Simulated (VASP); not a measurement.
# MgI2 (P-3m1) in VASP: further runs

Runs on MgI2. Level: PBEsol. Tasks: single point.

Everything below comes from runs of VASP 6.6.1. Logs are shortened: lines on timing, memory, paths and dates and some standing lists are left out, and cuts for length are marked.

## (1) The cell of the first run

It takes space group P-3m1 (No. 164, trigonal). Conventional cell: a = 4.171 Å, b = 4.171 Å, c = 6.982 Å, α = 90.00°, β = 90.00°, γ = 120.00°. Mg (site symmetry -3m) has 6 I at 2.92 Å within 3.8 Å. I (site symmetry 3m) has 3 Mg at 2.92 Å within 3.8 Å.

## (2) Single point, PBEsol (in-plane strain +0.01, then relaxed in part)

INCAR

```
SYSTEM = MgI2
ALGO     = Normal         ! electronic algorithm
EDIFF    = 1E-6           ! SCF threshold, eV
ENCUT    = 600            ! plane-wave cutoff, eV
GGA      = PS             ! functional
GGA_COMPAT= .False.      
ISIF     = 2              ! what is computed and relaxed
ISMEAR   = 0              ! smearing method
LASPH    = .True.         ! aspherical terms in the spheres
LCHARG   = .True.         ! write CHGCAR
LELF     = .True.         ! ELF
LREAL    = .False.        ! projectors in reciprocal space
LVHAR    = .True.       
LWAVE    = .False.        ! write WAVECAR
NBANDS   = 15             ! bands
NELM     = 120            ! most SCF steps
PREC     = Accurate       ! precision mode
SIGMA    = 0.01           ! smearing width, eV
```

KPOINTS

```
k-points
0
Gamma
  6 6 4
  0 0 0
```

POSCAR

```
MgI2
1.0
    4.1713352721      0.0000000000      0.0000000000
   -2.0856676360      3.6124823133      0.0000000000
    0.0000000000      0.0000000000      6.9815518179
Mg I
1 2
Direct
    0.0000000000      0.0000000000      0.0000000000
    0.3333333333      0.6666666667      0.2368611196
    0.6666666667      0.3333333333      0.7631388804
```

Potentials or basis: VASP PAW PBE potentials, release 64 (Mg, I).

Launch:

```sh
cat potpaw_PBE.64/Mg/POTCAR potpaw_PBE.64/I/POTCAR > POTCAR
mpirun -np 1 vasp_std > vasp.out
```

OUTCAR:

```text
SYSTEM = MgI2
   EDIFF = 1E-6
   ENCUT = 600
   GGA = PS
   ISIF = 2
   ISMEAR = 0
   LASPH = .True.
   LREAL = .False.
   NELM = 120
   PREC = Accurate

 ion  position               nearest neighbor table
   1  0.000  0.000  0.000-   2 2.92   3 2.92   2 2.92   3 2.92   3 2.92   2 2.92
   2  0.333  0.667  0.237-   1 2.92   1 2.92   1 2.92
   3  0.667  0.333  0.763-   1 2.92   1 2.92   1 2.92

  LATTYP: Found a hexagonal cell.
 ALAT       =     4.1713352721
 C/A-ratio  =     1.6736971167

  Lattice vectors:

 A1 = (   4.1713352721,   0.0000000000,   0.0000000000)
 A2 = (  -2.0856676360,   3.6124823133,   0.0000000000)
 A3 = (   0.0000000000,   0.0000000000,   6.9815518179)

Analysis of symmetry for initial positions (statically):
=====================================================================
 Subroutine PRICEL returns:
 Original cell was already a primitive cell.

 Routine SETGRP: Setting up the symmetry group for a
 hexagonal supercell.

 Subroutine GETGRP returns: Found 12 space group operations
 (whereof 12 operations were pure point group operations)
 out of a pool of 24 trial point group operations.

The static configuration has the point symmetry D_3d.

Analysis of symmetry for dynamics (positions and initial velocities):
=====================================================================
 Subroutine PRICEL returns:
 Original cell was already a primitive cell.

 Routine SETGRP: Setting up the symmetry group for a
 hexagonal supercell.

 Subroutine GETGRP returns: Found 12 space group operations
 (whereof 12 operations were pure point group operations)
 out of a pool of 24 trial point group operations.

The dynamic configuration has the point symmetry D_3d.

 Subroutine INISYM returns: Found 12 space group operations
 (whereof 12 operations are pure point group operations),
 and found     1 'primitive' translations

----------------------------------------------------------------------------------------

                                     Primitive cell

  volume of cell :     105.2041

  direct lattice vectors                    reciprocal lattice vectors
     4.171335272  0.000000000  0.000000000     0.239731389  0.138408982  0.000000000
    -2.085667636  3.612482313  0.000000000     0.000000000  0.276817964  0.000000000
     0.000000000  0.000000000  6.981551818     0.000000000  0.000000000  0.143234631

  length of vectors
     4.171335272  4.171335272  6.981551818     0.276817964  0.276817964  0.143234631

  position of ions in fractional coordinates (direct lattice)
     0.000000000  0.000000000  0.000000000
     0.333333333  0.666666667  0.236861120
     0.666666667  0.333333333  0.763138880

  ion indices of the primitive-cell ions
   primitive index   ion index
                 1           1
                 2           2
                 3           3

----------------------------------------------------------------------------------------

 KPOINTS: k-points

Automatic generation of k-mesh.
 Grid dimensions read from file:
 generate k-points for:    6    6    4

 Generating k-lattice:

  Cartesian coordinates                     Fractional coordinates (reciprocal lattice)
     0.039955232  0.023068164  0.000000000     0.166666667  0.000000000  0.000000000
     0.000000000  0.046136327  0.000000000     0.000000000  0.166666667  0.000000000
     0.000000000  0.000000000  0.035808658     0.000000000  0.000000000  0.250000000

  Length of vectors
     0.046136327  0.046136327  0.035808658

  Shift w.r.t. Gamma in fractional coordinates (k-lattice)
     0.000000000  0.000000000  0.000000000

 Subroutine IBZKPT returns following result:
 ===========================================

 Found     24 irreducible k-points:

 Following reciprocal coordinates:
            Coordinates               Weight
  0.000000  0.000000  0.000000      1.000000
  0.166667  0.000000  0.000000      6.000000
  0.333333 -0.000000  0.000000      6.000000
  0.500000  0.000000  0.000000      3.000000
  0.166667  0.166667  0.000000      6.000000
  0.333333  0.166667  0.000000     12.000000
[... 16 lines left out ...]
  0.333333  0.166667  0.500000     12.000000
  0.333333  0.333333  0.500000      2.000000
   k-points           NKPTS =     24   k-points in BZ     NKDIM =     24   number of bands    NBANDS=     15
   number of dos      NEDOS =    301   number of ions     NIONS =      3
   total plane-waves  NPLWV =  72576
   dimension x,y,z NGX =    36 NGY =   36 NGZ =   56
   dimension x,y,z NGXF=    72 NGYF=   72 NGZF=  112
   ions per type =               1   2
   NGX,Y,Z   is equivalent  to a cutoff of  14.35, 14.35, 13.33 a.u.
   NGXF,Y,Z  is equivalent  to a cutoff of  28.70, 28.70, 26.67 a.u.
 SYSTEM =  MgI2
   PREC   = accura    normal or accurate (medium, high low for compatibility)
   ISTART =      0    job   : 0-new  1-cont  2-samecut
   ICHARG =      2    charge: 1-file 2-atom 10-const
   ISPIN  =      1    spin polarized calculation?
   LNONCOLLINEAR =      F non collinear calculations
   LSORBIT =      F    spin-orbit coupling
   LASPH  =      T    aspherical Exc in radial PAW
   ENCUT  =  600.0 eV  44.10 Ry    6.64 a.u.   8.33  8.33 13.94*2*pi/ulx,y,z
   NELM   =    120;   NELMIN=  2; NELMDL= -5     # of ELM steps
   EDIFF  = 0.1E-05   stopping-criterion for ELM
   LREAL  =      F    real-space projection
   EDIFFG = 0.1E-04   stopping-criterion for IOM
   NSW    =      0    number of steps for IOM
   IBRION =     -1    ionic relax: 0-MD 1-quasi-New 2-CG
   NFREE  =      0    steps in history (QN), initial steepest desc. (CG)
   ISIF   =      2    stress and relaxation
   ISYM   =      2    0-nonsym 1-usesym 2-fastsym
   POTIM  = 0.5000    time-step for ionic-motion
   TEBEG  =    0.0;   TEEND  =   0.0 temperature during run
   PSTRESS=    0.0 pullay stress
   NELECT =      16.0000    total number of electrons
   NUPDOWN=      -1.0000    fix difference up-down
   EMIN   =  10.00;   EMAX   =-10.00  energy-range for DOS
   EFERMI =   0.00;   METHOD = LEGACY
   ISMEAR =     0;   SIGMA  =   0.01  broadening in eV -4-tet -1-fermi 0-gaus
   EFERMI_NEDOS =   21; number of points for ismear=-14 and -15
   IALGO  =     38    algorithm
   IMIX   =      4    mixing-type and parameters
     AMIX     =   0.40;   BMIX     =  1.00
     AMIX_MAG =   1.60;   BMIX_MAG =  1.00
  volume/ion in A,a.u.               =      35.07       236.65
  Fermi-wavevector in a.u.,A,eV,Ry     =   0.873851  1.651338 10.389613  0.763615
  Thomas-Fermi vector in A             =   1.993299
   LORBIT       =      0    0 simple, 1 ext, 2 COOP (PROOUT), +10 PAW based schemes
   GGA     = PS    functional components
   LHFCALC =     F    Hartree Fock is set to
   AEXX    =    0.0000 exact exchange contribution
   IVDW    =     0    specifies the selected vdW correction
   LEPSILON=     F    determine dielectric tensor
   LRPA    =     F    only Hartree local field effects (RPA)
 non-spin polarized calculation
 Gauss-broadening in eV      SIGMA  =   0.01
  energy-cutoff  :      600.00
  volume of cell :      105.20
 maximum number of plane-waves:      3526
 NGX is ok and might be reduce to    36

 number of electron      16.0000002 magnetization

 Free energy of the ion-electron system (eV)
  ---------------------------------------------------
  ext. energy  EPLUGINS =         0.00000000
  ---------------------------------------------------
  free energy    TOTEN  =        -8.41886075 eV

  energy without entropy =       -8.41886075  energy(sigma->0) =       -8.41886075

 E-fermi :   2.0113     XC(G=0):  -8.2398

 val. band max:        1.9481466653   @ k =   0.0000   0.0000   0.0000
 cond. band min:       5.4590950365   @ k =   0.5000   0.0000   0.2500
 fundamental gap:      3.5109483712
 Fermi energy:         2.0112856798

 k-point     1 :       0.0000    0.0000    0.0000
  band No.  band energies     occupation
      1     -10.0803      2.00000
      2      -9.3945      2.00000
      3      -1.4785      2.00000
      4       1.5204      2.00000
      5       1.5204      2.00000
      6       1.8913      2.00000
      7       1.8913      2.00000
      8       1.9481      2.00000
      9       5.5538      0.00000
     10       6.6173      0.00000
     11       8.5801      0.00000
     12       8.5801      0.00000
     13       9.3246      0.00000
     14      10.0316      0.00000
     15      10.0316      0.00000

 k-point     2 :       0.1667    0.0000    0.0000
  band No.  band energies     occupation
      1      -9.9423      2.00000
      2      -9.3245      2.00000
      3      -1.2980      2.00000
      4       0.5292      2.00000
      5       1.0485      2.00000
      6       1.2118      2.00000
      7       1.8370      2.00000
      8       1.8683      2.00000
      9       6.4507      0.00000
     10       7.2500      0.00000
     11       8.0724      0.00000
     12       8.9703      0.00000
     13       9.1006      0.00000
     14       9.9367      0.00000
     15      10.4393      0.00000

 k-point     3 :       0.3333   -0.0000    0.0000
  band No.  band energies     occupation
      1      -9.6141      2.00000
      2      -9.2016      2.00000
      3      -1.1960      2.00000
      4      -0.6110      2.00000
      5       0.0833      2.00000
      6       0.7749      2.00000
      7       1.5217      2.00000
      8       1.6269      2.00000
      9       5.9670      0.00000
     10       7.3364      0.00000
     11       7.8880      0.00000
     12       9.0703      0.00000
     13       9.5006      0.00000
     14      10.5152      0.00000
     15      10.8384      0.00000
[... 343 lines left out ...]
 k-point    23 :       0.3333    0.1667    0.5000
  band No.  band energies     occupation
      1      -9.3523      2.00000
      2      -9.2191      2.00000
      3      -1.4447      2.00000
      4      -0.9484      2.00000
      5       0.0275      2.00000
      6       0.4684      2.00000
      7       1.2519      2.00000
      8       1.4184      2.00000
      9       6.2394      0.00000
     10       7.5217      0.00000
     11       8.1876      0.00000
     12       8.8013      0.00000
     13       8.9905      0.00000
     14      10.2228      0.00000
     15      11.0214      0.00000

 k-point    24 :       0.3333    0.3333    0.5000
  band No.  band energies     occupation
      1      -9.2198      2.00000
      2      -9.2198      2.00000
      3      -1.2113      2.00000
      4      -0.7593      2.00000
      5      -0.7593      2.00000
      6      -0.1799      2.00000
      7       1.4207      2.00000
      8       1.4207      2.00000
      9       6.7561      0.00000
     10       7.7418      0.00000
     11       7.7418      0.00000
     12       9.2978      0.00000
     13      10.1970      0.00000
     14      10.3877      0.00000
     15      10.6236      0.00000

------------------------ aborting loop because EDIFF is reached ----------------------------------------

  FORCE on cell =-STRESS in cart. coord.  units (eV):
  Direction    XX          YY          ZZ          XY          YZ          ZX
  --------------------------------------------------------------------------------------
  -------------------------------------------------------------------------------------
  Total       -0.3586713     -0.3586713     -0.0152177     -0.0000000      0.0000000      0.0000000
  in kB       -5.4622863     -5.4622863     -0.2317532     -0.0000000      0.0000000      0.0000000
  external PRESSURE =      -3.7187753 kB  Pullay stress =       0.0000000 kB

 VOLUME and BASIS-vectors are now :
 -----------------------------------------------------------------------------
  energy-cutoff  :      600.00
  volume of cell :      105.20
      direct lattice vectors                 reciprocal lattice vectors
     4.171335272  0.000000000  0.000000000     0.239731389  0.138408982  0.000000000
    -2.085667636  3.612482313  0.000000000     0.000000000  0.276817964  0.000000000
     0.000000000  0.000000000  6.981551818     0.000000000  0.000000000  0.143234631

 POSITION                                       TOTAL-FORCE (eV/Angst)
 -----------------------------------------------------------------------------------
      0.00000      0.00000      0.00000         0.000000      0.000000      0.000000
     -0.00000      2.40832      1.65366        -0.000000      0.000000     -0.004483
      2.08567      1.20416      5.32789         0.000000     -0.000000      0.004483
 -----------------------------------------------------------------------------------
    total drift:                               -0.000000      0.000000     -0.000000

  FREE ENERGIE OF THE ION-ELECTRON SYSTEM (eV)
  ---------------------------------------------------
  free  energy   TOTEN  =        -8.4188607474 eV

  energy  without entropy=       -8.4188607474  energy(sigma->0) =       -8.41886075
```

Run time: 42 s. Hardware: 1 thread of Intel Xeon (Emerald Rapids), shared host; peak memory 0.27 GiB.

What came out:

- Free energy: -8.4189 eV
- Pressure: -0.4 GPa
- Largest force: 0.004 eV/Å
- Band gap on the k mesh: 3.51 eV (least direct gap 3.61 eV)

Forces in eV/Å, atoms in the order of the input:
```
Mg   0.000  0.000  0.000
I    0.000  0.000 -0.004
I    0.000  0.000  0.004
```

Caveat: the cell differs from its parent crystal (in-plane strain +0.01, then relaxed in part); the PAW data sets were made with another functional, which shifts forces and pressure a little; spin-orbit coupling is left out, which moves the levels of the heavy elements; this functional lacks dispersion, which binds layers or chains, so the pressure and a relaxed spacing across them are unreliable. A k mesh can miss the band edges.

## (3) Single point, PBEsol (in-plane strain +0.01)

INCAR

```
PREC = Accurate ; ENCUT = 600
EDIFF = 1E-6 ; ISMEAR = 0
SIGMA = 0.01 ; LREAL = False
LASPH = True ; NELM = 120
ALGO = Normal ; ISIF = 2
LWAVE = False ; LCHARG = False
GGA = PS ; NBANDS = 15
GGA_COMPAT = False
```

KPOINTS

```
Automatic mesh
0
Gamma
  6 6 4
```

POSCAR

```
MgI2
1.0
    4.1713352720      0.0000000000      0.0000000000
   -2.0856676360      3.6124823133      0.0000000000
    0.0000000000      0.0000000000      6.9798171712
Mg I
1 2
Direct
    0.0000000000      0.0000000000      0.0000000000
    0.3333333333      0.6666666667      0.2376775554
    0.6666666667      0.3333333333      0.7623224446
```

Potentials or basis: VASP PAW PBE potentials, release 64 (Mg, I).

Launch:

```sh
cat potpaw_PBE.64/Mg/POTCAR potpaw_PBE.64/I/POTCAR > POTCAR
mpirun -np 1 vasp_std > vasp.out
```

Wall time 39 s (1 thread of Intel Xeon (Emerald Rapids), shared host); peak memory 0.26 GiB.

It converged, with:

| Item | Value |
| --- | --- |
| Free energy | -8.4187 eV |
| Pressure | -0.5 GPa |
| Largest force | 0.031 eV/Å |
| Band gap on the k mesh | 3.51 eV (least direct gap 3.60 eV) |

Forces in eV/Å, atoms in the order of the input:
```
Mg   0.000  0.000  0.000
I    0.000  0.000 -0.031
I    0.000  0.000  0.031
```

Stress tensor (GPa, compression positive):
```
-0.60  0.00  0.00
 0.00 -0.60  0.00
 0.00  0.00 -0.14
```

Levels at points of the mesh, in eV from the valence-band top:
```csv
k point,band 6,band 7,band 8,band 9,band 10,band 11
"(0.00, 0.00, 0.00)",-0.05,-0.05,0.00,3.60,4.68,6.64
"(0.50, 0.00, 0.00)",-1.34,-0.83,-0.43,3.60,5.26,5.51
"(0.00, 0.00, 0.50)",-0.34,-0.13,-0.13,4.53,4.74,6.49
"(0.50, 0.00, 0.50)",-1.11,-0.74,-0.63,3.52,5.17,5.63
```

Caveat: the cell differs from its parent crystal (in-plane strain +0.01); the PAW data sets were made with another functional, which shifts forces and pressure a little; spin-orbit coupling is left out, which moves the levels of the heavy elements; this functional lacks dispersion, which binds layers or chains, so the pressure and a relaxed spacing across them are unreliable. A k mesh can miss the band edges.

## (4) Single point, PBEsol (in-plane strain -0.01, then relaxed in part)

INCAR

```
SYSTEM = MgI2
PREC = Accurate
ENCUT = 600
EDIFF = 1E-6
ISMEAR = 0
SIGMA = 0.01
LREAL = .FALSE.
LASPH = .TRUE.
NELM = 120
ALGO = Normal
ISIF = 2
LWAVE = .FALSE.
LCHARG = .FALSE.
GGA = PS
NBANDS = 15
GGA_COMPAT = .FALSE.
```

KPOINTS

```
Automatic mesh
0
G
  6 6 4
  0 0 0
```

POSCAR

```
MgI2
1.0
    4.0887345736      0.0000000000      0.0000000000
   -2.0443672868      3.5409480101      0.0000000000
    0.0000000000      0.0000000000      7.0635215897
Mg I
1 2
Direct
    0.0000000000      0.0000000000      0.0000000000
    0.3333333333      0.6666666667      0.2383523273
    0.6666666667      0.3333333333      0.7616476727
```

Launch:

```sh
cat potpaw_PBE.64/Mg/POTCAR potpaw_PBE.64/I/POTCAR > POTCAR
mpirun -np 1 vasp_std > vasp.out
```

Wall time 41 s (1 thread of Intel Xeon 8481C, shared host); peak memory 0.26 GiB.

It converged, with:

* Free energy: -8.4187 eV
* Pressure: 0.4 GPa
* Largest force: 0.004 eV/Å
* Band gap on the k mesh: 3.50 eV (least direct gap 3.71 eV)

Forces on the atoms (eV/Å):
```
Mg   0.000  0.000  0.000
I    0.000  0.000 -0.004
I    0.000  0.000  0.004
```

Stress tensor (GPa, compression positive):
```
 0.56  0.00  0.00
 0.00  0.56  0.00
 0.00  0.00 -0.02
```

Levels at points of the mesh, in eV from the valence-band top:
| k point | band 6 | band 7 | band 8 | band 9 | band 10 | band 11 |
| --- | --- | --- | --- | --- | --- | --- |
| (0.00, 0.00, 0.00) | -0.19 | 0.00 | 0.00 | 3.71 | 4.78 | 6.77 |
| (0.50, 0.00, 0.00) | -1.33 | -0.96 | -0.47 | 3.61 | 5.22 | 5.34 |
| (0.00, 0.00, 0.50) | -0.28 | -0.08 | -0.08 | 4.71 | 4.84 | 6.63 |
| (0.50, 0.00, 0.50) | -1.20 | -0.88 | -0.66 | 3.50 | 5.06 | 5.42 |

Caveat: the cell differs from its parent crystal (in-plane strain -0.01, then relaxed in part); the PAW data sets were made with another functional, which shifts forces and pressure a little; spin-orbit coupling is left out, which moves the levels of the heavy elements; this functional lacks dispersion, which binds layers or chains, so the pressure and a relaxed spacing across them are unreliable. A k mesh can miss the band edges.

(Continued in part 2 of 2.)
